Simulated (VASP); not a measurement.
# V2O5 (cubic X2O5 type) (Pn-3m) in VASP: a series of runs

V2O5 (cubic X2O5 type) is run at these levels: PBE; tasks: single point.

Everything below comes from runs of VASP 6.6.1. Logs are shortened: lines on timing, memory, paths and dates and some standing lists are left out, and cuts for length are marked.

## Step 1: The cell of the first run

It takes space group Pn-3m (No. 224, cubic). The conventional cell has a = 4.865 Å, b = 4.865 Å, c = 4.865 Å, α = 90.00°, β = 90.00°, γ = 90.00°. V (site symmetry -3m) has 12 O at 2.11 to 2.43 Å within 2.8 Å. O (site symmetry -3m) has 6 O at 2.11 Å and 6 V at 2.43 Å within 2.8 Å. Within 2.8 Å of O (site symmetry -42m) lie 4 V at 2.11 Å and 8 O at 2.11 to 2.43 Å.

## Step 2: Single point, PBE

INCAR

```
ALGO     = Normal         # electronic algorithm
EDIFF    = 1E-6           # SCF threshold, eV
ENCUT    = 520            # plane-wave cutoff, eV
GGA      = PE             # functional
ISIF     = 2              # what is computed and relaxed
ISMEAR   = -1             # smearing method
LASPH    = T              # aspherical terms in the spheres
LCHARG   = T              # write CHGCAR
LELF     = T              # ELF
LREAL    = F              # projectors in reciprocal space
LVHAR    = T            
LWAVE    = F              # write WAVECAR
NBANDS   = 69             # bands
NELM     = 80             # most SCF steps
PREC     = Accurate       # precision mode
SIGMA    = 0.06122561905347299 # smearing width, eV
```

KPOINTS

```
k-points
0
Gamma
  8 8 8
```

POSCAR

```
V2O5
1.0
    4.8647628921      0.0000000000      0.0000000000
    0.0000000000      4.8647628921      0.0000000000
    0.0000000000      0.0000000000      4.8647628921
V O
4 10
Direct
    0.0000000000      0.0000000000      0.0000000000
    0.5000000000      0.5000000000      0.0000000000
    0.5000000000      0.0000000000      0.5000000000
    0.0000000000      0.5000000000      0.5000000000
    0.5000000000      0.0000000000      0.0000000000
    0.0000000000      0.5000000000      0.0000000000
    0.0000000000      0.0000000000      0.5000000000
    0.5000000000      0.5000000000      0.5000000000
    0.7500000000      0.7500000000      0.2500000000
    0.7500000000      0.2500000000      0.7500000000
    0.2500000000      0.7500000000      0.7500000000
    0.7500000000      0.2500000000      0.2500000000
    0.2500000000      0.7500000000      0.2500000000
    0.2500000000      0.2500000000      0.7500000000
```

Potentials or basis: VASP PAW PBE potentials, release 64 (V_sv, O).

Command:

```console
> cat potpaw_PBE.64/V_sv/POTCAR potpaw_PBE.64/O/POTCAR > POTCAR
> mpirun -np 1 vasp_std > vasp.out
```

OUTCAR:

```text
EDIFF = 1E-6
   ENCUT = 520
   GGA = PE
   ISIF = 2
   ISMEAR = -1
   LASPH = T
   LREAL = F
   NELM = 80
   PREC = Accurate

 ion  position               nearest neighbor table
   1  0.000  0.000  0.000-   9 2.11  10 2.11  11 2.11  12 2.11  13 2.11  14 2.11   5 2.43   6 2.43
                             7 2.43   7 2.43   6 2.43   5 2.43
   2  0.500  0.500  0.000-   9 2.11  10 2.11  11 2.11  12 2.11  13 2.11  14 2.11   5 2.43   6 2.43
                             8 2.43   8 2.43   5 2.43   6 2.43
   3  0.500  0.000  0.500-   9 2.11  10 2.11  11 2.11  12 2.11  13 2.11  14 2.11   5 2.43   7 2.43
                             8 2.43   5 2.43   8 2.43   7 2.43
   4  0.000  0.500  0.500-   9 2.11  10 2.11  11 2.11  12 2.11  13 2.11  14 2.11   6 2.43   7 2.43
                             8 2.43   6 2.43   7 2.43   8 2.43
   5  0.500  0.000  0.000-   1 2.43   2 2.43   3 2.43   3 2.43   2 2.43   1 2.43
   6  0.000  0.500  0.000-   1 2.43   2 2.43   4 2.43   4 2.43   1 2.43   2 2.43
   7  0.000  0.000  0.500-   1 2.43   3 2.43   4 2.43   1 2.43   4 2.43   3 2.43
   8  0.500  0.500  0.500-   2 2.43   3 2.43   4 2.43   2 2.43   3 2.43   4 2.43
   9  0.750  0.750  0.250-   1 2.11   2 2.11   3 2.11   4 2.11
  10  0.750  0.250  0.750-   1 2.11   2 2.11   3 2.11   4 2.11
  11  0.250  0.750  0.750-   1 2.11   2 2.11   3 2.11   4 2.11
  12  0.750  0.250  0.250-   1 2.11   2 2.11   3 2.11   4 2.11
  13  0.250  0.750  0.250-   1 2.11   2 2.11   3 2.11   4 2.11
  14  0.250  0.250  0.750-   1 2.11   2 2.11   3 2.11   4 2.11

  LATTYP: Found a simple cubic cell.
 ALAT       =     4.8647628921

  Lattice vectors:

 A1 = (   4.8647628921,   0.0000000000,   0.0000000000)
 A2 = (   0.0000000000,   4.8647628921,   0.0000000000)
 A3 = (   0.0000000000,   0.0000000000,   4.8647628921)

Analysis of symmetry for initial positions (statically):
=====================================================================
 Subroutine PRICEL returns:
 Original cell was already a primitive cell.

 Routine SETGRP: Setting up the symmetry group for a
 simple cubic supercell.

 Subroutine GETGRP returns: Found 48 space group operations
 (whereof 12 operations were pure point group operations)
 out of a pool of 48 trial point group operations.

The static configuration has the point symmetry D_3d.
 The point group associated with its full space group is O_h .

Analysis of symmetry for dynamics (positions and initial velocities):
=====================================================================
 Subroutine PRICEL returns:
 Original cell was already a primitive cell.

 Routine SETGRP: Setting up the symmetry group for a
 simple cubic supercell.

 Subroutine GETGRP returns: Found 48 space group operations
 (whereof 12 operations were pure point group operations)
 out of a pool of 48 trial point group operations.

The dynamic configuration has the point symmetry D_3d.
 The point group associated with its full space group is O_h .

 Subroutine INISYM returns: Found 48 space group operations
 (whereof 12 operations are pure point group operations),
 and found     1 'primitive' translations

----------------------------------------------------------------------------------------

                                     Primitive cell

  volume of cell :     115.1291

  direct lattice vectors                    reciprocal lattice vectors
     4.864762892  0.000000000  0.000000000     0.205559864  0.000000000  0.000000000
     0.000000000  4.864762892  0.000000000     0.000000000  0.205559864  0.000000000
     0.000000000  0.000000000  4.864762892     0.000000000  0.000000000  0.205559864

  length of vectors
     4.864762892  4.864762892  4.864762892     0.205559864  0.205559864  0.205559864

  position of ions in fractional coordinates (direct lattice)
     0.000000000  0.000000000  0.000000000
     0.500000000  0.500000000  0.000000000
     0.500000000  0.000000000  0.500000000
     0.000000000  0.500000000  0.500000000
     0.500000000  0.000000000  0.000000000
     0.000000000  0.500000000  0.000000000
     0.000000000  0.000000000  0.500000000
     0.500000000  0.500000000  0.500000000
     0.750000000  0.750000000  0.250000000
     0.750000000  0.250000000  0.750000000
     0.250000000  0.750000000  0.750000000
[... 33 lines left out ...]
     0.000000000  0.025694983  0.000000000     0.000000000  0.125000000  0.000000000
     0.000000000  0.000000000  0.025694983     0.000000000  0.000000000  0.125000000

  Length of vectors
     0.025694983  0.025694983  0.025694983

  Shift w.r.t. Gamma in fractional coordinates (k-lattice)
     0.000000000  0.000000000  0.000000000

 Subroutine IBZKPT returns following result:
 ===========================================

 Found     35 irreducible k-points:

 Following reciprocal coordinates:
            Coordinates               Weight
  0.000000  0.000000  0.000000      1.000000
  0.125000  0.000000  0.000000      6.000000
  0.250000  0.000000  0.000000      6.000000
  0.375000  0.000000  0.000000      6.000000
  0.500000  0.000000  0.000000      3.000000
  0.125000  0.125000  0.000000     12.000000
[... 16 lines left out ...]
  0.375000  0.375000  0.125000     24.000000
  0.500000  0.375000  0.125000     24.000000
 [... further k-points ...]
   k-points           NKPTS =     35   k-points in BZ     NKDIM =     35   number of bands    NBANDS=     69
   number of dos      NEDOS =    301   number of ions     NIONS =     14
   total plane-waves  NPLWV =  46656
   dimension x,y,z NGX =    36 NGY =   36 NGZ =   36
   dimension x,y,z NGXF=    72 NGYF=   72 NGZF=   72
   ions per type =               4  10
   NGX,Y,Z   is equivalent  to a cutoff of  12.30, 12.30, 12.30 a.u.
   NGXF,Y,Z  is equivalent  to a cutoff of  24.60, 24.60, 24.60 a.u.
 SYSTEM =  unknown system
   PREC   = accura    normal or accurate (medium, high low for compatibility)
   ISTART =      0    job   : 0-new  1-cont  2-samecut
   ICHARG =      2    charge: 1-file 2-atom 10-const
   ISPIN  =      1    spin polarized calculation?
   LNONCOLLINEAR =      F non collinear calculations
   LSORBIT =      F    spin-orbit coupling
   LASPH  =      T    aspherical Exc in radial PAW
   ENCUT  =  520.0 eV  38.22 Ry    6.18 a.u.   9.05  9.05  9.05*2*pi/ulx,y,z
   NELM   =     80;   NELMIN=  2; NELMDL= -5     # of ELM steps
   EDIFF  = 0.1E-05   stopping-criterion for ELM
   LREAL  =      F    real-space projection
   EDIFFG = 0.1E-04   stopping-criterion for IOM
   NSW    =      0    number of steps for IOM
   IBRION =     -1    ionic relax: 0-MD 1-quasi-New 2-CG
   NFREE  =      0    steps in history (QN), initial steepest desc. (CG)
   ISIF   =      2    stress and relaxation
   ISYM   =      2    0-nonsym 1-usesym 2-fastsym
   POTIM  = 0.5000    time-step for ionic-motion
   TEBEG  =    0.0;   TEEND  =   0.0 temperature during run
   PSTRESS=    0.0 pullay stress
   NELECT =     112.0000    total number of electrons
   NUPDOWN=      -1.0000    fix difference up-down
   EMIN   =  10.00;   EMAX   =-10.00  energy-range for DOS
   EFERMI =   0.00;   METHOD = LEGACY
   ISMEAR =    -1;   SIGMA  =   0.06  broadening in eV -4-tet -1-fermi 0-gaus
   EFERMI_NEDOS =   21; number of points for ismear=-14 and -15
   IALGO  =     38    algorithm
   IMIX   =      4    mixing-type and parameters
     AMIX     =   0.40;   BMIX     =  1.00
     AMIX_MAG =   1.60;   BMIX_MAG =  1.00
  volume/ion in A,a.u.               =       8.22        55.49
  Fermi-wavevector in a.u.,A,eV,Ry     =   1.622131  3.065382 35.801116  2.631308
  Thomas-Fermi vector in A             =   2.715794
   LORBIT       =      0    0 simple, 1 ext, 2 COOP (PROOUT), +10 PAW based schemes
   GGA     = PE    functional components
   LHFCALC =     F    Hartree Fock is set to
   AEXX    =    0.0000 exact exchange contribution
   IVDW    =     0    specifies the selected vdW correction
   LEPSILON=     F    determine dielectric tensor
   LRPA    =     F    only Hartree local field effects (RPA)
 non-spin polarized calculation
  energy-cutoff  :      520.00
  volume of cell :      115.13
 maximum number of plane-waves:      3136
   NGX = 19   NGY = 19   NGZ = 19

 number of electron     111.9999863 magnetization

 Free energy of the ion-electron system (eV)
  ---------------------------------------------------
  ext. energy  EPLUGINS =         0.00000000
  ---------------------------------------------------
  free energy    TOTEN  =       -92.14891527 eV

  energy without entropy =      -92.02923789  energy(sigma->0) =      -92.08907658

 E-fermi :   7.8940     XC(G=0): -13.0104

 val. band max:        7.8803076766   @ k =   0.3750   0.1250   0.0000
 cond. band min:       7.8948410857   @ k =   0.3750   0.2500   0.1250
 fundamental gap:      0.0145334091
 Fermi energy:         7.8940228469

 k-point     1 :       0.0000    0.0000    0.0000
  band No.  band energies     occupation
      1     -57.4992      2.00000
      2     -57.4882      2.00000
      3     -57.4882      2.00000
      4     -57.4882      2.00000
      5     -31.3524      2.00000
      6     -31.3524      2.00000
[... 1693 lines left out ...]
     67       9.6271      0.00000
     68       9.6420      0.00000

 [... further k-points ...]

 [bands above 68 left out]

------------------------ aborting loop because EDIFF is reached ----------------------------------------

  FORCE on cell =-STRESS in cart. coord.  units (eV):
  Direction    XX          YY          ZZ          XY          YZ          ZX
  --------------------------------------------------------------------------------------
  -------------------------------------------------------------------------------------
  Total        7.7822831      7.7822831      7.7822831      0.0000000      0.0000000      0.0000000
  in kB      108.3010276    108.3010276    108.3010276      0.0000000      0.0000000      0.0000000
  external PRESSURE =     108.3010276 kB  Pullay stress =       0.0000000 kB

 VOLUME and BASIS-vectors are now :
 -----------------------------------------------------------------------------
  energy-cutoff  :      520.00
  volume of cell :      115.13
      direct lattice vectors                 reciprocal lattice vectors
     4.864762892  0.000000000  0.000000000     0.205559864  0.000000000  0.000000000
     0.000000000  4.864762892  0.000000000     0.000000000  0.205559864  0.000000000
     0.000000000  0.000000000  4.864762892     0.000000000  0.000000000  0.205559864

 POSITION                                       TOTAL-FORCE (eV/Angst)
 -----------------------------------------------------------------------------------
      0.00000      0.00000      0.00000         0.000000     -0.000000     -0.000000
      2.43238      2.43238      0.00000         0.000000     -0.000000     -0.000000
      2.43238      0.00000      2.43238         0.000000     -0.000000     -0.000000
      0.00000      2.43238      2.43238         0.000000     -0.000000     -0.000000
      2.43238      0.00000      0.00000         0.000000     -0.000000     -0.000000
      0.00000      2.43238      0.00000         0.000000     -0.000000     -0.000000
      0.00000      0.00000      2.43238         0.000000     -0.000000     -0.000000
      2.43238      2.43238      2.43238         0.000000     -0.000000     -0.000000
      3.64857      3.64857      1.21619        -0.000000     -0.000000      0.000000
      3.64857      1.21619      3.64857        -0.000000      0.000000     -0.000000
      1.21619      3.64857      3.64857         0.000000     -0.000000      0.000000
      3.64857      1.21619      1.21619         0.000000      0.000000     -0.000000
      1.21619      3.64857      1.21619        -0.000000      0.000000      0.000000
      1.21619      1.21619      3.64857         0.000000      0.000000     -0.000000
 -----------------------------------------------------------------------------------
    total drift:                                0.000000      0.000000      0.000000

  FREE ENERGIE OF THE ION-ELECTRON SYSTEM (eV)
  ---------------------------------------------------
  free  energy   TOTEN  =       -92.1489152749 eV

  energy  without entropy=      -92.0292378888  energy(sigma->0) =      -92.08907658
```

It took 5.2 min on 1 thread of Intel Xeon Platinum 8259CL at 2.50GHz (Skylake/Cascade Lake), shared host; peak memory 0.32 GiB.

Results:

* Free energy: -92.1489 eV
* Pressure: 10.8 GPa
* Band gap on the k mesh: zero (bands 56 and 57 overlap by 0.59 eV)

Caveat: the cell stands under pressure; the run has no spin polarisation. With open d or f shells a metallic result of PBE can be an artefact of self-interaction; +U or a hybrid may open a gap.

## Step 3: Single point, PBE

INCAR

```
SYSTEM = V2O5
  ALGO = Normal
  EDIFF = 1E-6
  ENCUT = 520
  GGA = PE
  ISIF = 2
  ISMEAR = -1
  LASPH = .True.
  LCHARG = .True.
  LELF = .True.
  LREAL = .False.
  LVHAR = .True.
  LWAVE = .False.
  NBANDS = 69
  NELM = 100
  PREC = Accurate
  SIGMA = 0.06122561905347299
```

KPOINTS

```
k-points
0
Gamma
  8 8 8
  0 0 0
```

POSCAR is that of step 2.

Potentials or basis: VASP PAW PBE potentials, release 64 (V_sv, O).

Command:

```console
> cat potpaw_PBE.64/V_sv/POTCAR potpaw_PBE.64/O/POTCAR > POTCAR
> mpirun -np 1 vasp_std > vasp.out
```

It took 6.4 min on 1 thread of Intel Xeon Platinum 8259CL at 2.50GHz (Skylake/Cascade Lake), shared host; peak memory 0.32 GiB.

Results (log left out):

```
Free energy            : -92.1489 eV
Pressure               : 10.8 GPa
Band gap on the k mesh : zero (bands 56 and 57 overlap by 0.59 eV)
```

Levels at points of the mesh, in eV from the Fermi level:
```csv
k point,band 53,band 54,band 55,band 56,band 57,band 58,band 59,band 60
"(0.00, 0.00, 0.00)",-0.18,0.32,0.32,0.32,0.32,0.32,0.32,0.34
"(0.50, 0.00, 0.00)",-0.87,-0.87,-0.61,-0.61,-0.22,-0.22,0.08,0.08
"(0.50, 0.50, 0.00)",-0.05,-0.05,0.05,0.05,0.29,0.29,0.43,0.43
"(0.50, 0.50, 0.50)",-1.17,-0.77,-0.77,-0.77,1.07,1.07,1.07,1.17
```

Caveat: the cell stands under pressure; the run has no spin polarisation. With open d or f shells a metallic result of PBE can be an artefact of self-interaction; +U or a hybrid may open a gap.
